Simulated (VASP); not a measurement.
# Ca17F32 (a cell with a defect) in VASP: single point with PBE

Aim: the single point of Ca17F32 (a cell with a defect) with PBE.

All numbers are computed with VASP 6.6.1; they aren't measurements. Logs are shortened: lines on timing, memory, paths and dates and some standing lists are left out, and cuts for length are marked.

## Step 1: The cell of the first run

The cell holds a defect, 49 atoms: a = 9.547 Å, b = 9.547 Å, c = 9.547 Å, α = 109.47°, β = 109.47°, γ = 109.47°.

## Step 2: Single point, PBE (with an interstitial atom, then relaxed in part)

INCAR reads:

```
PREC = Accurate
ENCUT = 520
EDIFF = 1E-6
ISMEAR = 0
SIGMA = 0.01
LREAL = Auto
LASPH = T
NELM = 120
ALGO = Normal
ISIF = 2
LWAVE = F
LCHARG = T
GGA = PE
LELF = T
LVHAR = T
NELECT = 392.0
NBANDS = 227
GGA_COMPAT = F
```

KPOINTS reads:

```
Automatic mesh
0
Gamma
  2 2 2
  0.5 0.5 0.5
```

POSCAR reads:

```
Ca17F32
1.0
    5.5117620964     -5.5117620964     -5.5117620964
   -5.5117620964     -5.5117620964      5.5117620964
   -5.5117620964      5.5117620964     -5.5117620964
Ca F
17 32
Direct
    0.2500000000      0.7500000000      0.0000000000
    0.2499016289      1.0000000000      0.7499016289
    0.2257905109      0.2257905109      0.5000000000
    0.0000000000      0.7500983711      0.2500983711
    0.2256535446      0.5000000000      0.2256535446
    1.0000000000      1.0000000000      1.0000000000
    0.0000000000      0.2499016289      0.7499016289
    0.7742094891      0.7742094891      0.5000000000
    0.0000000000      0.5000000000      0.5000000000
    0.7500983711      1.0000000000      0.2500983711
    0.7500000000      0.2500000000      0.0000000000
    0.5000000000      0.7743464554      0.7743464554
    0.7743464554      0.5000000000      0.7743464554
    0.5000000000      1.0000000000      0.5000000000
    0.5000000000      0.2256535446      0.2256535446
    0.5000000000      0.5000000000      0.0000000000
    0.5000000000      0.5000000000      0.5000000000
   -0.0026672448      0.2495999826      0.5000000000
   -0.0026379878      0.4999991468      0.2496535277
    0.0026379878      0.7522915155      0.0026371346
    0.7503456192      0.2477084845      0.7503464723
    0.0026672448      0.0026672448      0.7522672274
    0.7410724077      0.5000554044      0.5000000000
    0.7504000174      0.7504000174      0.2477327726
    0.5000008532      0.2496543808     -0.0026371346
    0.7522915155      0.0026379878      0.0026371346
    0.4999445956      0.4999445956      0.7410170033
    0.5000554044      0.7410724077      0.5000000000
    0.2589275923      0.2589275923      0.2589829967
    0.4999991468     -0.0026379878      0.2496535277
    0.2496543808      0.5000008532     -0.0026371346
    0.2477084845      0.7503456192      0.7503464723
    0.2495999826     -0.0026672448      0.5000000000
    0.4999991468      0.7503456192      0.0026371346
    0.5000008532      0.0026379878      0.7503464723
    0.4999445956      0.2589275923      0.5000000000
    0.2496543808      0.7522915155      0.2496535277
    0.5000554044      0.5000554044      0.2589829967
    0.2477084845     -0.0026379878     -0.0026371346
    0.2495999826      0.2495999826      0.7522672274
    0.0026672448      0.7504000174      0.5000000000
    0.2589275923      0.4999445956      0.5000000000
   -0.0026672448     -0.0026672448      0.2477327726
   -0.0026379878      0.2477084845     -0.0026371346
    0.7410724077      0.7410724077      0.7410170033
    0.0026379878      0.5000008532      0.7503464723
    0.7504000174      0.0026672448      0.5000000000
    0.7522915155      0.2496543808      0.2496535277
    0.7503456192      0.4999991468      0.0026371346
```

Potentials or basis: VASP PAW PBE potentials, release 64 (Ca_sv, F).

Command:

```console
> cat potpaw_PBE.64/Ca_sv/POTCAR potpaw_PBE.64/F/POTCAR > POTCAR
> mpirun -np 1 vasp_std > vasp.out
```

OUTCAR:

```text
PREC = Accurate
   ENCUT = 520
   EDIFF = 1E-6
   ISMEAR = 0
   LREAL = Auto
   LASPH = T
   NELM = 120
   ISIF = 2
   GGA = PE
   NELECT = 392.0

 ion  position               nearest neighbor table
   1  0.250  0.750  0.000-  31 2.38  34 2.38  20 2.38  39 2.38  46 2.38  30 2.38  37 2.38  32 2.38

   2  0.250  0.000  0.750-  22 2.38  33 2.38  41 2.38  40 2.38  32 2.38  25 2.38  35 2.38  39 2.38

   3  0.226  0.226  0.500-  40 2.27  43 2.27  18 2.27  33 2.27  36 2.53  29 2.53  42 2.53  27 2.53
                            17 3.02
   4  0.000  0.750  0.250-  43 2.38  41 2.38  33 2.38  24 2.38  37 2.38  49 2.38  19 2.38  20 2.38
[... 21 lines left out ...]
  15  0.500  0.226  0.226-  25 2.27  30 2.27  39 2.27  48 2.27  36 2.53  38 2.53  29 2.53  23 2.53
                            17 3.02
  16  0.500  0.500  0.000-  25 2.38  31 2.38  34 2.38  49 2.38  40 2.38  24 2.38  27 2.47  38 2.47

  17  0.500  0.500  0.500-  23 2.30  27 2.30  28 2.30  29 2.30  36 2.30  38 2.30  42 2.30  45 2.30
                             3 3.02   8 3.02   5 3.02  12 3.02  13 3.02  15 3.02
  18  0.997  0.250  0.500-   3 2.27   7 2.38  10 2.38   9 2.38
  19  0.997  0.500  0.250-   5 2.27  11 2.38   4 2.38   9 2.38
  20  0.003  0.752  0.003-  13 2.27   1 2.38   4 2.38   6 2.38
  21  0.750  0.248  0.750-  13 2.27  11 2.38   7 2.38  14 2.38
  22  0.003  0.003  0.752-   8 2.27   7 2.38   2 2.38   6 2.38
  23  0.741  0.500  0.500-  17 2.30   9 2.47   8 2.53  15 2.53  13 2.53
  24  0.750  0.750  0.248-   8 2.27   4 2.38  10 2.38  16 2.38
  25  0.500  0.250  0.997-  15 2.27  11 2.38   2 2.38  16 2.38
  26  0.752  0.003  0.003-  12 2.27  11 2.38  10 2.38   6 2.38
  27  0.500  0.500  0.741-  17 2.30  16 2.47   3 2.53  12 2.53  13 2.53
  28  0.500  0.741  0.500-  17 2.30  14 2.47   8 2.53   5 2.53  12 2.53
  29  0.259  0.259  0.259-  17 2.30   6 2.47   3 2.53  15 2.53   5 2.53
  30  0.500  0.997  0.250-  15 2.27   1 2.38  10 2.38  14 2.38
  31  0.250  0.500  0.997-   5 2.27   1 2.38   7 2.38  16 2.38
  32  0.248  0.750  0.750-  12 2.27   1 2.38   2 2.38   9 2.38
  33  0.250  0.997  0.500-   3 2.27   2 2.38   4 2.38  14 2.38
  34  0.500  0.750  0.003-  12 2.27   1 2.38  10 2.38  16 2.38
  35  0.500  0.003  0.750-  12 2.27  11 2.38   2 2.38  14 2.38
  36  0.500  0.259  0.500-  17 2.30  14 2.47   3 2.53  15 2.53  13 2.53
  37  0.250  0.752  0.250-   5 2.27   1 2.38   4 2.38  14 2.38
  38  0.500  0.500  0.259-  17 2.30  16 2.47   8 2.53   5 2.53  15 2.53
  39  0.248  0.997  0.997-  15 2.27   1 2.38   2 2.38   6 2.38
  40  0.250  0.250  0.752-   3 2.27   2 2.38   7 2.38  16 2.38
  41  0.003  0.750  0.500-   8 2.27   4 2.38   2 2.38   9 2.38
  42  0.259  0.500  0.500-  17 2.30   9 2.47   3 2.53  12 2.53   5 2.53
  43  0.997  0.997  0.248-   3 2.27   4 2.38  10 2.38   6 2.38
  44  0.997  0.248  0.997-   5 2.27  11 2.38   7 2.38   6 2.38
  45  0.741  0.741  0.741-  17 2.30   6 2.47   8 2.53  13 2.53  12 2.53
  46  0.003  0.500  0.750-  13 2.27   1 2.38   7 2.38   9 2.38
  47  0.750  0.003  0.500-   8 2.27   7 2.38  10 2.38  14 2.38
  48  0.752  0.250  0.250-  15 2.27  11 2.38  10 2.38   9 2.38
[... 226 lines left out ...]
   ISMEAR =     0;   SIGMA  =   0.01  broadening in eV -4-tet -1-fermi 0-gaus
   EFERMI_NEDOS =   21; number of points for ismear=-14 and -15
   IALGO  =     38    algorithm
   IMIX   =      4    mixing-type and parameters
     AMIX     =   0.40;   BMIX     =  1.00
     AMIX_MAG =   1.60;   BMIX_MAG =  1.00
  volume/ion in A,a.u.               =      13.67        92.24
  Fermi-wavevector in a.u.,A,eV,Ry     =   1.369388  2.587767 25.513950  1.875222
  Thomas-Fermi vector in A             =   2.495267
   LORBIT       =      0    0 simple, 1 ext, 2 COOP (PROOUT), +10 PAW based schemes
   GGA     = PE    functional components
   LHFCALC =     F    Hartree Fock is set to
   AEXX    =    0.0000 exact exchange contribution
   IVDW    =     0    specifies the selected vdW correction
   LEPSILON=     F    determine dielectric tensor
   LRPA    =     F    only Hartree local field effects (RPA)
 non-spin polarized calculation
 Gauss-broadening in eV      SIGMA  =   0.01
  energy-cutoff  :      520.00
  volume of cell :      669.78
 maximum number of plane-waves:     18000
 NGX is ok and might be reduce to    70
   NGX = 35   NGY = 35   NGZ = 35

 number of electron     392.0000125 magnetization

 Free energy of the ion-electron system (eV)
  ---------------------------------------------------
  ext. energy  EPLUGINS =         0.00000000
  ---------------------------------------------------
  free energy    TOTEN  =      -286.70153419 eV

  energy without entropy =     -286.70153419  energy(sigma->0) =     -286.70153419

 E-fermi :  -0.8695     XC(G=0):  -9.5934

 val. band max:       -0.9674782373   @ k =   0.2500   0.2500  -0.2500
 cond. band min:       6.3745578132   @ k =  -0.2500   0.2500   0.2500
 fundamental gap:      7.3420360504
 Fermi energy:        -0.8694605813

 k-point     1 :       0.2500    0.2500    0.2500
  band No.  band energies     occupation
      1     -37.3939      2.00000
      2     -37.0154      2.00000
      3     -37.0143      2.00000
      4     -37.0143      2.00000
      5     -37.0120      2.00000
      6     -37.0113      2.00000
[... 622 lines left out ...]
    207       7.7627      0.00000
    208       7.7627      0.00000
 [bands above 208 left out]

------------------------ aborting loop because EDIFF is reached ----------------------------------------

  FORCE on cell =-STRESS in cart. coord.  units (eV):
  Direction    XX          YY          ZZ          XY          YZ          ZX
  --------------------------------------------------------------------------------------
  -------------------------------------------------------------------------------------
  Total       -1.3989262     -1.3724630     -1.3989262      0.0000000      0.0000000      0.0000000
  in kB       -3.3463703     -3.2830677     -3.3463703      0.0000000      0.0000000      0.0000000
  external PRESSURE =      -3.3252695 kB  Pullay stress =       0.0000000 kB

 VOLUME and BASIS-vectors are now :
 -----------------------------------------------------------------------------
  energy-cutoff  :      520.00
  volume of cell :      669.78
      direct lattice vectors                 reciprocal lattice vectors
     5.511762096 -5.511762096 -5.511762096     0.000000000 -0.090715091 -0.090715091
    -5.511762096 -5.511762096  5.511762096    -0.090715091 -0.090715091  0.000000000
    -5.511762096  5.511762096 -5.511762096    -0.090715091  0.000000000 -0.090715091

 POSITION                                       TOTAL-FORCE (eV/Angst)
 -----------------------------------------------------------------------------------
     -2.75588     -5.51176      2.75588         0.000000     -0.000000     -0.000000
     -2.75588      2.75588     -5.51068         0.000000     -0.000000     -0.007230
     -2.75588      0.26687     -2.75588         0.000000     -0.028903     -0.000000
     -5.51285     -2.75588      2.75588         0.007230     -0.000000     -0.000000
     -2.75588     -2.75588      0.26838         0.000000     -0.000000     -0.038965
      0.00000      0.00000      0.00000         0.000000     -0.000000     -0.000000
[... 41 lines left out ...]
      1.39439     -4.14646     -4.14645        -0.003816     -0.003162     -0.004400
      1.36531     -6.87707     -1.39439        -0.004400      0.003162      0.003816
 -----------------------------------------------------------------------------------
    total drift:                                0.000000     -0.000000      0.000000

  FREE ENERGIE OF THE ION-ELECTRON SYSTEM (eV)
  ---------------------------------------------------
  free  energy   TOTEN  =      -286.7015341863 eV

  energy  without entropy=     -286.7015341863  energy(sigma->0) =     -286.70153419
```

Run time: 20 min. Hardware: 1 thread of Intel Xeon Platinum 8259CL at 2.50GHz (Skylake/Cascade Lake), shared host; peak memory 0.89 GiB.

Results:

```yaml
Free_energy: -286.7015 eV
Largest_force: 0.039 eV/Å
```

Forces in eV/Å, atoms in the order of the input:
```
Ca   0.000  0.000  0.000
Ca   0.000  0.000 -0.007
Ca   0.000 -0.029  0.000
Ca   0.007  0.000  0.000
Ca   0.000  0.000 -0.039
Ca   0.000  0.000  0.000
Ca  -0.007  0.000  0.000
Ca   0.000  0.029  0.000
Ca   0.000  0.000  0.000
Ca   0.000  0.000  0.007
Ca   0.000  0.000  0.000
Ca   0.039  0.000  0.000
Ca   0.000  0.000  0.039
Ca   0.000  0.000  0.000
Ca  -0.039  0.000  0.000
Ca   0.000  0.000  0.000
Ca   0.000  0.000  0.000
F   -0.003 -0.008  0.003
F   -0.004  0.003 -0.004
F   -0.004 -0.003  0.004
F    0.004  0.003  0.004
F   -0.003  0.008 -0.003
F    0.022 -0.019 -0.022
F    0.003  0.008  0.003
F   -0.004 -0.003  0.004
F    0.004 -0.003 -0.004
F   -0.022  0.019 -0.022
F   -0.022 -0.019  0.022
F    0.022  0.019  0.022
F   -0.004  0.003 -0.004
F    0.004 -0.003 -0.004
F    0.004  0.003  0.004
F    0.003 -0.008 -0.003
F    0.004  0.003 -0.004
F    0.004 -0.003  0.004
F    0.022  0.019 -0.022
F   -0.004 -0.003 -0.004
F    0.022 -0.019  0.022
F   -0.004  0.003  0.004
F   -0.003 -0.008 -0.003
F    0.003  0.008 -0.003
F   -0.022  0.019  0.022
F    0.003 -0.008  0.003
F    0.004  0.003 -0.004
F   -0.022 -0.019 -0.022
F    0.004 -0.003  0.004
F   -0.003  0.008  0.003
F   -0.004 -0.003 -0.004
F   -0.004  0.003  0.004
```

Levels at points of the mesh, in eV from the Fermi level:
```tsv
k point	band 192	band 193	band 194	band 195	band 196	band 197	band 198	band 199	band 200	band 201
(0.25, 0.25, 0.25)	-0.43	-0.42	-0.42	-0.36	-0.35	7.35	7.35	8.10	8.10	8.10
```

Caveat: the cell carries a net charge on a neutralising background, which shifts energy and pressure; the cell differs from its parent crystal (with an interstitial atom, then relaxed in part); the cell is charged against a uniform background, so pressure and absolute levels hang on convention.
